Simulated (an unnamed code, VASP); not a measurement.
**Se: VASP beside the unnamed code**

```
Se
1.0
     5.68100    3.27993    1.49109
    -5.68100    3.27993    1.49109
     0.00000   -6.55985    1.49109
Se
6
Direct
  0.28066 0.16251 0.91818
  0.91818 0.28066 0.16251
  0.16251 0.91818 0.28066
  0.71934 0.83749 0.08182
  0.08182 0.71934 0.83749
  0.83749 0.08182 0.71934
```

Change from the starting cell: zz strain of +1 %.

Alike in both runs: task single point; functional PBE; k mesh 6 × 6 × 6; occupations fermi-dirac, width 0.01 eV; no spin polarisation.

|  | VASP | unnamed code |
| --- | --- | --- |
| version | VASP 6.6.1 | unnamed code |
| potentials or method | VASP PAW PBE potentials, release 64 (Se), cutoff 520 eV | all-electron LAPW, scalar-relativistic |

VASP gave:

```
gap on the k mesh at the Fermi level (eV)                     : 1.24
pressure (GPa)                                                : 2.4
traceless stress, the component that is largest in VASP (GPa) : -0.29
rms of the force components (eV/Å)                            : 0.252
```

**Question.** Estimate the unnamed code's values.

**Answer.** gap on the k mesh at the Fermi level (eV): 1.25; pressure (GPa): 2.3; traceless stress, the component that is largest in VASP (GPa): -0.24; rms of the force components (eV/Å): 0.229.

Atom by atom the forces differ by 0.025 eV/Å (rms over components). The unnamed code ran all-electron here, and VASP with PAW potentials.

How long it took:

- unnamed code: 52 s of wall time on 2 threads of an Intel Xeon 6975P-C (Granite Rapids), started by `dft run input.yaml --threads 2 --pin off --max-ram 6144MiB --backend cpu --events-out ev --progress --plain --runs-dir out`.

Each time is that of a single run on a shared host, so it is rough. A run may also have computed things that aren't shown. The unnamed code was a development build.
